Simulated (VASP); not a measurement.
Here is a VASP 6.6.1 calculation.

The input INCAR:

```
SYSTEM = PtSe2
PREC = Accurate
ENCUT = 600
EDIFF = 1E-7
ISMEAR = 0
SIGMA = 0.1
LREAL = .FALSE.
LASPH = .TRUE.
NELM = 100
ALGO = Normal
ISIF = 4
LWAVE = .FALSE.
LCHARG = .FALSE.
GGA = PE
IVDW = 12
IBRION = 2
NSW = 50
EDIFFG = -0.01
```

File KPOINTS:

```
Automatic mesh
0
G
  15 15 10
  0 0 0
```

File POSCAR:

```
PtSe2
1.0
    3.7208448974      0.0000000000      0.0000000000
   -1.8604224487      3.2223462047      0.0000000000
    0.0000000000      0.0000000000      4.6580909588
Pt Se
1 2
Direct
    0.0000000000      0.0000000000      0.0000000000
    0.3333333333      0.6666666667      0.2710309287
    0.6666666667      0.3333333333      0.7289690713
```

Potentials or basis: VASP PAW PBE potentials, release 64 (Pt, Se).

Run with:

```sh
$ cat potpaw_PBE.64/Pt/POTCAR potpaw_PBE.64/Se/POTCAR > POTCAR
$ mpirun -np 1 vasp_std > vasp.out
```

(1) Predict the band gap on the k mesh.

(2) Predict the dispersion energy per atom.

Answers

(1) zero (bands 11 and 12 overlap by 1.02 eV).

(2) -0.523 eV.

Caveat: spin-orbit coupling is left out, which moves the levels of the heavy elements.

The PBE+D3(BJ) cell relaxation behind this (3 atoms in its input) needed 17 min on one MPI rank of Intel Xeon Platinum 8259CL (Skylake/Cascade Lake). The host was shared, so the time is rough.
